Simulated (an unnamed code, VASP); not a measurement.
# One calculation of Si, two programs

```
Si
1.0
     2.39121    0.00000    0.00000
     0.00000    2.39121    0.00000
     0.00000    0.00000    2.39121
Si
1
Direct
  0.00000 0.00000 0.00000
```

Alike in both runs: task relaxation of cell and atoms; functional PBE; k mesh 14 × 14 × 14; occupations gaussian, width 0.025 eV; no spin polarisation.

```csv
,VASP,unnamed code
version,VASP 6.6.1,unnamed code
potentials or method,"VASP PAW PBE potentials, release 64 (Si)","PAW with the unnamed code's default frozen-core files, scalar-relativistic"
plane-wave cutoff (eV),600,420
valence electrons in the cell,4,4
```

```csv
,VASP,unnamed code,unnamed code less VASP
relaxed volume (Å³/atom),16.23,16.23,+0.006
relaxed cell length with the largest relative difference (Å),2.532,2.532,+0.0003
```

Noted on VASP's run: the volume moved by over 15 %.

Cost of the runs:

|  | VASP | unnamed code |
| --- | --- | --- |
| wall time | not given | 8.3 s |
| run on | 1 core | 1 thread |
| processor | Intel Xeon 8259CL | not recorded |
| launch command | `mpirun -np 1 vasp_std > vasp.out` | `dft run input.yaml --threads 1 --pin off --max-ram 2048MiB --backend cpu --events-out ev --progress --plain --runs-dir out` |

Each time is that of a single run on a shared host, so it is rough. The unnamed code's time covers its whole relaxation, of 8 steps. The unnamed code was a development build. These times show the scale of the cost.
